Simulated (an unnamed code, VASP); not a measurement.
**LaScN2 in VASP and in the unnamed code**

```xyz
4
Lattice="3.8336 0.0000 0.0000 -1.9168 3.3081 0.0000 0.0000 0.0000 5.7196" Properties=species:S:1:pos:R:3 pbc="T T T"
Sc    0.0000    2.2043   -0.0223
La    1.9168    1.1051    2.7232
N     0.0000    2.2047    2.0159
N     1.9168    1.1021    5.2924
```

Change from the starting cell: uniaxial_x strain +0.4%.

Alike in both runs: task single point; functional r2SCAN; k mesh 12 × 12 × 4; no spin polarisation.

|  | VASP | unnamed code |
| --- | --- | --- |
| version | VASP 6.6.1 | unnamed code |
| potentials or method | VASP PAW PBE potentials, release 64 (Sc_sv, La, N) | plane waves, PAW |
| plane-wave cutoff (eV) | 520 | 500 |
| occupations | gaussian, width 0.01 eV | fixed |
| valence electrons in the cell | 32 | 32 |

|  | VASP | unnamed code | unnamed code less VASP |
| --- | --- | --- | --- |
| gap on the k mesh at the Fermi level (eV) | 2.35 | 2.34 | -0.013 |
| pressure (GPa) | -0.2 | -0.4 | -0.23 |
| traceless stress, the component that is largest in VASP (GPa) | -0.15 | -0.12 | +0.024 |
| rms of the force components (eV/Å) | 0.043 | 0.002 | -0.0407 |

VASP's potentials were made for PBE, not for r2SCAN. Atom by atom the forces differ by 0.043 eV/Å (rms over components).

Spin-orbit coupling is off throughout.

Cost of the runs:

|  | VASP | unnamed code |
| --- | --- | --- |
| wall time | not given | 38 s |
| run on | 1 core | 4 threads |
| processor | Intel Xeon Platinum 8488C (Sapphire Rapids) | not recorded |
| launch command | `mpirun -np 1 vasp_std > vasp.out` | `dft run input.yaml --threads 4 --pin off --max-ram 3686MiB --backend cpu --events-out ev --progress --plain --runs-dir out` |

Each run was timed once on a host shared with other jobs, which can slow it. A run may also have computed things that aren't shown. The unnamed code was a development build. These times show the scale of the cost.
